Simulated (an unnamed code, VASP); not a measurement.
CaF2 in VASP and in the unnamed code

```xyz
3
Lattice="3.8771 0.0000 0.0000 -1.9386 3.3577 0.0000 0.0000 0.0000 2.9565" Properties=species:S:1:pos:R:3 pbc="T T T"
Ca    0.0000    0.0000    0.0000
F     1.9386    1.1192    1.4782
F     0.0000    2.2385    1.4782
```

Change from the starting cell: species swapped into the GdSi2 type (P6/mmm, No. 191).

Alike in both runs: functional PBE; k mesh 4 × 4 × 4; occupations gaussian, width 0.15 eV; no spin polarisation.

The unnamed code relaxed the structure, and its values are those at the end. VASP's run is a single point on that final structure, the one shown.

|  | VASP | unnamed code |
| --- | --- | --- |
| version | VASP 6.6.1 | unnamed code |
| potentials or method | VASP PAW PBE potentials, release 64 (Ca_sv, F), cutoff 600 eV | scalar-relativistic, plane waves, PAW |
| valence electrons in the cell | 24 | 24 |

|  | VASP | unnamed code | unnamed code less VASP |
| --- | --- | --- | --- |
| gap on the k mesh at the Fermi level (eV) | 3.29 | 3.29 | +0.005 |
| least direct gap on the mesh (eV) | 3.91 | 3.92 | +0.003 |
| pressure (GPa) | -0.5 | -0.4 | +0.10 |

With one functional, cell and mesh, what is left measures potentials, basis and numerics.

The k mesh is coarse, so the values compare programs but aren't converged.

Time and hardware:

|  | VASP | unnamed code |
| --- | --- | --- |
| wall time | not given | 7.2 s |
| run on | 1 core | 1 thread |
| processor | Intel Xeon Platinum 8375C (Ice Lake) | Intel Xeon at 2.7 GHz |
| launch command | `mpirun -np 1 vasp_std > vasp.out` | `dft run input.yaml --threads 1 --pin off --max-ram 2560MiB --backend cpu --events-out ev --progress --plain --runs-dir out` |

Each run was timed once on a host shared with other jobs, which can slow it. The unnamed code's time covers its whole relaxation, of 8 steps. The unnamed code was a development build.
